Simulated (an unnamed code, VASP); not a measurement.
# TiTe2 in VASP and in the unnamed code

The input INCAR:

```
SYSTEM = TiTe2
ALGO = Normal ; EDIFF = 1E-6
ENCUT = 520 ; GGA = PE
ISIF = 2 ; ISMEAR = 0
LASPH = .True. ; LCHARG = .True.
LELF = .True. ; LREAL = .False.
LVHAR = .True. ; LWAVE = .False.
NBANDS = 19 ; NELM = 80
PREC = Accurate ; SIGMA = 0.15
```

File KPOINTS:

```
k-points
0
Gamma
  12 12 8
  0 0 0
```

Contents of POSCAR:

```
TiTe2
1.0
    3.8714259098      0.0000000000      0.0000000000
   -1.9357129549      3.3527531868      0.0000000000
    0.0000000000      0.0000000000      6.6604500000
Ti Te
1 2
Direct
    0.0000000000      0.0000000000      0.0000000000
    0.6666666667      0.3333333333      0.2628000000
    0.3333333333      0.6666666667      0.7372000000
```

Input for the unnamed code:

```yaml
crystal:
  lattice:
    - [3.8714259098, 0.0, 0.0]
    - [-1.9357129549, 3.3527531868, 0.0]
    - [0.0, 0.0, 6.66045]
  atoms:
    - { symbol: Ti, position: [0.0, 0.0, 0.0] }
    - { symbol: Te, position: [0.6666666667, 0.3333333333, 0.2628] }
    - { symbol: Te, position: [0.3333333333, 0.6666666667, 0.7372] }
basis:
  ecutwfc: 420
kpoints:
  mp_grid: { grid: [12, 12, 8] }
hamiltonian:
  xc: pbe
scf:
  occupations: { method: gaussian, width: 0.15 }
output:
  forces: true
  stress: true
  eigenvalues: true
  write_density: true
  write_potential: true
  elf: true
  volumetric_format: npy
```

Change from the starting cell: strain +0.025 along x and y, +0.025 along z, atoms carried along.

Alike in both runs: task single point; functional PBE; k mesh 12 × 12 × 8; occupations gaussian, width 0.15 eV; no spin polarisation.

|  | VASP | unnamed code |
| --- | --- | --- |
| version | VASP 6.6.1 | unnamed code |
| potentials or method | VASP PAW PBE potentials, release 64 (Ti_sv, Te) | scalar-relativistic, plane waves, PAW |
| plane-wave cutoff (eV) | 520 | 420 |
| valence electrons in the cell | 24 | 44 |

|  | VASP | unnamed code | unnamed code less VASP |
| --- | --- | --- | --- |
| gap on the k mesh at the Fermi level (eV) | none | none | - |
| pressure (GPa) | -3.2 | -3.2 | +0.02 |
| traceless stress, the component that is largest in VASP (GPa) | 0.31 | 0.30 | -0.005 |
| rms of the force components (eV/Å) | 0.252 | 0.257 | +0.0051 |

Atom by atom the forces differ by 0.005 eV/Å (rms over components). A gap of «none» marks a metal or a gap that the smearing closes. VASP's potentials hold 24 valence electrons a cell and the unnamed code's 44, so a difference there can come from the potentials and not from the codes.

Neither program's run includes spin-orbit coupling.

Run times:

- unnamed code: 18 s of wall time on 1 thread of an Arm Neoverse V2, started by `dft run input.yaml --threads 1 --pin off --max-ram 2560MiB --backend cpu --events-out ev --progress --plain --runs-dir out`.

Each run was timed once on a host shared with other jobs, which can slow it. A run may also have computed things that aren't shown. The unnamed code was a development build.
